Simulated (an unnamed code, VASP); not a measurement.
## Ca2F3: VASP beside the unnamed code

```
Ca F
1.0
     1.98527    1.14620    6.88486
    -1.98527    1.14620    6.88486
     0.00000   -2.29240    6.88486
Ca F
2 3
Direct
  0.39726 0.39726 0.39726
  0.60274 0.60274 0.60274
  0.00000 0.00000 0.00000
  0.27446 0.27446 0.27446
  0.72554 0.72554 0.72554
```

Alike in both runs: functional PBE; k mesh 12 × 12 × 12; occupations gaussian, width 0.1 eV; no spin polarisation.

The unnamed code relaxed the structure, and its values are those at the end. VASP's run is a single point on that final structure, the one shown.

```csv
,VASP,unnamed code
version,VASP 6.6.1,unnamed code
potentials or method,"VASP PAW PBE potentials, release 64 (Ca_sv, F)","scalar-relativistic, plane waves, PAW"
plane-wave cutoff (eV),520,420
valence electrons in the cell,41,41
```

|  | VASP | unnamed code | unnamed code less VASP |
| --- | --- | --- | --- |
| gap on the k mesh at the Fermi level (eV) | none | none | - |
| pressure (GPa) | 0.1 | 0.0 | -0.15 |
| rms of the force components (eV/Å) | 0.012 | 0.001 | -0.0116 |

A gap of «none» marks a metal or a gap that the smearing closes. With one functional, cell and mesh, what is left measures potentials, basis and numerics.

How long it took:

- unnamed code: 149 s of wall time on 1 thread of an Arm Neoverse V2, started by `dft run input.yaml --threads 1 --pin off --max-ram 2560MiB --backend cpu --events-out ev --progress --plain --runs-dir out`.

Each run was timed once on a host shared with other jobs, which can slow it. The unnamed code's time covers its whole relaxation, of 7 steps. The unnamed code was a development build.
